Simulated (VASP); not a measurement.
# K16H (a cell with a defect) in VASP: single point with PBEsol

Aim: the single point of K16H (a cell with a defect) with PBEsol.

Program: VASP 6.6.1. These are calculated values, not measurements. Logs are shortened: lines on timing, memory, paths and dates and some standing lists are left out, and cuts for length are marked.

### Step 1. The cell of the first run

The cell holds a defect, 17 atoms: a = 10.460 Å, b = 10.460 Å, c = 10.460 Å, α = 90.00°, β = 90.00°, γ = 90.00°.

### Step 2. Single point, PBEsol

INCAR reads:

```
SYSTEM = K16H
PREC     = Accurate       ! precision mode
ENCUT    = 400            ! plane-wave cutoff, eV
EDIFF    = 1E-6           ! SCF threshold, eV
ISMEAR   = 0              ! smearing method
SIGMA    = 0.15           ! smearing width, eV
LREAL    = .FALSE.        ! projectors in reciprocal space
LASPH    = .TRUE.         ! aspherical terms in the spheres
NELM     = 120            ! most SCF steps
ALGO     = Normal         ! electronic algorithm
ISIF     = 2              ! what is computed and relaxed
LWAVE    = .FALSE.        ! write WAVECAR
LCHARG   = .FALSE.        ! write CHGCAR
GGA      = PS             ! functional
NBANDS   = 86             ! bands
GGA_COMPAT= .FALSE.
```

KPOINTS reads:

```
regular mesh
0
G
  2 2 2
  0 0 0
```

POSCAR reads:

```
K16H
1.0
   10.4600000000      0.0000000000      0.0000000000
    0.0000000000     10.4600000000      0.0000000000
    0.0000000000      0.0000000000     10.4600000000
K H
16 1
Direct
    0.0000000000      0.0000000000      0.0000000000
    0.5000000000      0.0000000000      0.0000000000
    0.0000000000      0.5000000000      0.0000000000
    0.0000000000      0.0000000000      0.5000000000
    0.2500000000      0.2500000000      0.2500000000
    0.5000000000      0.5000000000      0.0000000000
    0.5000000000      0.0000000000      0.5000000000
    0.7500000000      0.2500000000      0.2500000000
    0.0000000000      0.5000000000      0.5000000000
    0.2500000000      0.7500000000      0.2500000000
    0.2500000000      0.2500000000      0.7500000000
    0.5000000000      0.5000000000      0.5000000000
    0.7500000000      0.7500000000      0.2500000000
    0.7500000000      0.2500000000      0.7500000000
    0.2500000000      0.7500000000      0.7500000000
    0.7500000000      0.7500000000      0.7500000000
   -0.0027422562      0.1288369981      0.7503925430
```

Potentials or basis: VASP PAW PBE potentials, release 64 (K_sv, H).

Launch:

```console
$ cat potpaw_PBE.64/K_sv/POTCAR potpaw_PBE.64/H/POTCAR > POTCAR
$ mpirun -np 1 vasp_std > vasp.out
```

OUTCAR:

```text
SYSTEM = K16H
   PREC = Accurate
   ENCUT = 400
   EDIFF = 1E-6
   ISMEAR = 0
   LREAL = .FALSE.
   LASPH = .TRUE.
   NELM = 120
   ISIF = 2
   GGA = PS

 ion  position               nearest neighbor table
   1  0.000  0.000  0.000-
   2  0.500  0.000  0.000-
   3  0.000  0.500  0.000-
   4  0.000  0.000  0.500-
   5  0.250  0.250  0.250-
   6  0.500  0.500  0.000-
[... 9 lines left out ...]
  16  0.750  0.750  0.750-
  17  0.997  0.129  0.750-

  LATTYP: Found a simple cubic cell.
 ALAT       =    10.4600000000

  Lattice vectors:

 A1 = (  10.4600000000,   0.0000000000,   0.0000000000)
 A2 = (   0.0000000000,  10.4600000000,   0.0000000000)
 A3 = (   0.0000000000,   0.0000000000,  10.4600000000)

Analysis of symmetry for initial positions (statically):
=====================================================================
 Subroutine PRICEL returns:
 Original cell was already a primitive cell.

 Routine SETGRP: Setting up the symmetry group for a
 simple cubic supercell.

 Subroutine GETGRP returns: Found  1 space group operations
 (whereof  1 operations were pure point group operations)
 out of a pool of 48 trial point group operations.

The static configuration has the point symmetry C_1 .

Analysis of symmetry for dynamics (positions and initial velocities):
=====================================================================
 Subroutine PRICEL returns:
 Original cell was already a primitive cell.

 Routine SETGRP: Setting up the symmetry group for a
 simple cubic supercell.

 Subroutine GETGRP returns: Found  1 space group operations
 (whereof  1 operations were pure point group operations)
 out of a pool of 48 trial point group operations.

The dynamic configuration has the point symmetry C_1 .

 Subroutine INISYM returns: Found  1 space group operations
 (whereof  1 operations are pure point group operations),
 and found     1 'primitive' translations

----------------------------------------------------------------------------------------

                                     Primitive cell

  volume of cell :    1144.4453

  direct lattice vectors                    reciprocal lattice vectors
    10.460000000  0.000000000  0.000000000     0.095602294  0.000000000  0.000000000
     0.000000000 10.460000000  0.000000000     0.000000000  0.095602294  0.000000000
     0.000000000  0.000000000 10.460000000     0.000000000  0.000000000  0.095602294

  length of vectors
    10.460000000 10.460000000 10.460000000     0.095602294  0.095602294  0.095602294

  position of ions in fractional coordinates (direct lattice)
     0.000000000  0.000000000  0.000000000
     0.500000000  0.000000000  0.000000000
     0.000000000  0.500000000  0.000000000
     0.000000000  0.000000000  0.500000000
     0.250000000  0.250000000  0.250000000
     0.500000000  0.500000000  0.000000000
[... 9 lines left out ...]
     0.750000000  0.750000000  0.750000000
     0.997257744  0.128836998  0.750392543

  ion indices of the primitive-cell ions
   primitive index   ion index
                 1           1
                 2           2
                 3           3
                 4           4
                 5           5
                 6           6
[... 9 lines left out ...]
                16          16
                17          17

----------------------------------------------------------------------------------------

 KPOINTS: regular mesh

Automatic generation of k-mesh.
 Grid dimensions read from file:
 generate k-points for:    2    2    2

 Generating k-lattice:

  Cartesian coordinates                     Fractional coordinates (reciprocal lattice)
     0.047801147  0.000000000  0.000000000     0.500000000  0.000000000  0.000000000
     0.000000000  0.047801147  0.000000000     0.000000000  0.500000000  0.000000000
     0.000000000  0.000000000  0.047801147     0.000000000  0.000000000  0.500000000

  Length of vectors
     0.047801147  0.047801147  0.047801147

  Shift w.r.t. Gamma in fractional coordinates (k-lattice)
     0.000000000  0.000000000  0.000000000

 Subroutine IBZKPT returns following result:
 ===========================================

 Found      8 irreducible k-points:

 Following reciprocal coordinates:
            Coordinates               Weight
  0.000000  0.000000  0.000000      1.000000
  0.500000  0.000000  0.000000      1.000000
  0.000000  0.500000  0.000000      1.000000
  0.000000  0.000000  0.500000      1.000000
  0.500000  0.500000  0.000000      1.000000
  0.000000  0.500000  0.500000      1.000000
  0.500000  0.000000  0.500000      1.000000
  0.500000  0.500000  0.500000      1.000000
   k-points           NKPTS =      8   k-points in BZ     NKDIM =      8   number of bands    NBANDS=     86
   number of dos      NEDOS =    301   number of ions     NIONS =     17
   total plane-waves  NPLWV = 343000
   dimension x,y,z NGX =    70 NGY =   70 NGZ =   70
   dimension x,y,z NGXF=   140 NGYF=  140 NGZF=  140
   ions per type =              16   1
   NGX,Y,Z   is equivalent  to a cutoff of  11.13, 11.13, 11.13 a.u.
   NGXF,Y,Z  is equivalent  to a cutoff of  22.25, 22.25, 22.25 a.u.
 SYSTEM =  K16H
   PREC   = accura    normal or accurate (medium, high low for compatibility)
   ISTART =      0    job   : 0-new  1-cont  2-samecut
   ICHARG =      2    charge: 1-file 2-atom 10-const
   ISPIN  =      1    spin polarized calculation?
   LNONCOLLINEAR =      F non collinear calculations
   LSORBIT =      F    spin-orbit coupling
   LASPH  =      T    aspherical Exc in radial PAW
   ENCUT  =  400.0 eV  29.40 Ry    5.42 a.u.  17.06 17.06 17.06*2*pi/ulx,y,z
   NELM   =    120;   NELMIN=  2; NELMDL= -5     # of ELM steps
   EDIFF  = 0.1E-05   stopping-criterion for ELM
   LREAL  =      F    real-space projection
   EDIFFG = 0.1E-04   stopping-criterion for IOM
   NSW    =      0    number of steps for IOM
   IBRION =     -1    ionic relax: 0-MD 1-quasi-New 2-CG
   NFREE  =      0    steps in history (QN), initial steepest desc. (CG)
   ISIF   =      2    stress and relaxation
   ISYM   =      2    0-nonsym 1-usesym 2-fastsym
   POTIM  = 0.5000    time-step for ionic-motion
   TEBEG  =    0.0;   TEEND  =   0.0 temperature during run
   PSTRESS=    0.0 pullay stress
   NELECT =     145.0000    total number of electrons
   NUPDOWN=      -1.0000    fix difference up-down
   EMIN   =  10.00;   EMAX   =-10.00  energy-range for DOS
   EFERMI =   0.00;   METHOD = LEGACY
   ISMEAR =     0;   SIGMA  =   0.15  broadening in eV -4-tet -1-fermi 0-gaus
   EFERMI_NEDOS =   21; number of points for ismear=-14 and -15
   IALGO  =     38    algorithm
   IMIX   =      4    mixing-type and parameters
     AMIX     =   0.40;   BMIX     =  1.00
     AMIX_MAG =   1.60;   BMIX_MAG =  1.00
  volume/ion in A,a.u.               =      67.32       454.30
  Fermi-wavevector in a.u.,A,eV,Ry     =   0.822241  1.553810  9.198631  0.676080
  Thomas-Fermi vector in A             =   1.933541
   LORBIT       =      0    0 simple, 1 ext, 2 COOP (PROOUT), +10 PAW based schemes
   GGA     = PS    functional components
   LHFCALC =     F    Hartree Fock is set to
   AEXX    =    0.0000 exact exchange contribution
   IVDW    =     0    specifies the selected vdW correction
   LEPSILON=     F    determine dielectric tensor
   LRPA    =     F    only Hartree local field effects (RPA)
 non-spin polarized calculation
 Gauss-broadening in eV      SIGMA  =   0.15
  energy-cutoff  :      400.00
  volume of cell :     1144.45
 maximum number of plane-waves:     20840
 NGX is ok and might be reduce to    70
   NGX = 35   NGY = 35   NGZ = 35

 number of electron     144.9999912 magnetization

 Free energy of the ion-electron system (eV)
  ---------------------------------------------------
  ext. energy  EPLUGINS =         0.00000000
  ---------------------------------------------------
  free energy    TOTEN  =       -21.15384140 eV

  energy without entropy =      -20.93927195  energy(sigma->0) =      -21.04655667

 E-fermi :  -0.1936     XC(G=0):  -5.7763

 val. band max:       -0.2509266494   @ k =   0.5000   0.5000   0.5000
 cond. band min:      -0.1523765833   @ k =   0.5000   0.5000   0.0000
 fundamental gap:      0.0985500661
 Fermi energy:        -0.1935521179

 k-point     1 :       0.0000    0.0000    0.0000
  band No.  band energies     occupation
      1     -32.1334      2.00000
      2     -32.1327      2.00000
      3     -32.1295      2.00000
      4     -32.1288      2.00000
      5     -32.0838      2.00000
      6     -32.0826      2.00000
[... 76 lines left out ...]
     83       0.6155      0.00000
     84       1.0713      0.00000

 k-point     2 :       0.5000    0.0000    0.0000
  band No.  band energies     occupation
      1     -32.1333      2.00000
      2     -32.1327      2.00000
      3     -32.1295      2.00000
      4     -32.1288      2.00000
      5     -32.0837      2.00000
      6     -32.0827      2.00000
[... 511 lines left out ...]
     83       1.0846      0.00000
     84       1.0852      0.00000

 k-point     8 :       0.5000    0.5000    0.5000
  band No.  band energies     occupation
      1     -32.1332      2.00000
      2     -32.1329      2.00000
      3     -32.1295      2.00000
      4     -32.1288      2.00000
      5     -32.0836      2.00000
      6     -32.0827      2.00000
[... 76 lines left out ...]
     83       1.1486      0.00000
     84       1.1596      0.00000
 [bands above 84 left out]

------------------------ aborting loop because EDIFF is reached ----------------------------------------

  FORCE on cell =-STRESS in cart. coord.  units (eV):
  Direction    XX          YY          ZZ          XY          YZ          ZX
  --------------------------------------------------------------------------------------
  -------------------------------------------------------------------------------------
  Total       -1.0405181     -0.7694595     -1.0626924     -0.0061395     -0.0006194      0.0000396
  in kB       -1.4566833     -1.0772122     -1.4877266     -0.0085951     -0.0008672      0.0000555
  external PRESSURE =      -1.3405407 kB  Pullay stress =       0.0000000 kB

 VOLUME and BASIS-vectors are now :
 -----------------------------------------------------------------------------
  energy-cutoff  :      400.00
  volume of cell :     1144.45
      direct lattice vectors                 reciprocal lattice vectors
    10.460000000  0.000000000  0.000000000     0.095602294  0.000000000  0.000000000
     0.000000000 10.460000000  0.000000000     0.000000000  0.095602294  0.000000000
     0.000000000  0.000000000 10.460000000     0.000000000  0.000000000  0.095602294

 POSITION                                       TOTAL-FORCE (eV/Angst)
 -----------------------------------------------------------------------------------
      0.00000      0.00000      0.00000        -0.002389      0.115094     -0.209044
      5.23000      0.00000      0.00000        -0.000881     -0.008835      0.005285
      0.00000      5.23000      0.00000         0.000177      0.004907     -0.006735
      0.00000      0.00000      5.23000        -0.002397      0.115026      0.209600
      2.61500      2.61500      2.61500         0.004938      0.008568      0.000114
      5.23000      5.23000      0.00000        -0.000243      0.002519      0.013030
[... 9 lines left out ...]
      7.84500      7.84500      7.84500         0.005521     -0.007167     -0.000018
     10.43132      1.34764      7.84911         0.011894     -0.008407     -0.001334
 -----------------------------------------------------------------------------------
    total drift:                                0.000016     -0.000044      0.000030

  FREE ENERGIE OF THE ION-ELECTRON SYSTEM (eV)
  ---------------------------------------------------
  free  energy   TOTEN  =       -21.1538413950 eV

  energy  without entropy=      -20.9392719478  energy(sigma->0) =      -21.04655667
```

Wall time 22 min (1 thread of Intel Xeon 8259CL, shared host); peak memory 0.88 GiB.

What came out:

```
Free energy            : -21.1538 eV
Pressure               : -0.1 GPa
Largest force          : 0.239 eV/Å
Band gap on the k mesh : zero (an odd number of electrons rules out a gap without spin polarisation)
```

Forces in eV/Å, atoms in the order of the input:
```
K   -0.002  0.115 -0.209
K   -0.001 -0.009  0.005
K    0.000  0.005 -0.007
K   -0.002  0.115  0.210
K    0.005  0.009  0.000
K    0.000  0.003  0.013
K   -0.001 -0.009 -0.005
K   -0.005  0.008  0.000
K    0.000  0.005  0.007
K    0.013 -0.002  0.000
K   -0.211 -0.108  0.000
K    0.000  0.003 -0.013
K   -0.013 -0.002  0.000
K    0.205 -0.108  0.000
K   -0.004 -0.009  0.000
K    0.006 -0.007  0.000
H    0.012 -0.008 -0.001
```

Caveat: the PAW data sets were made with another functional, which shifts forces and pressure a little.
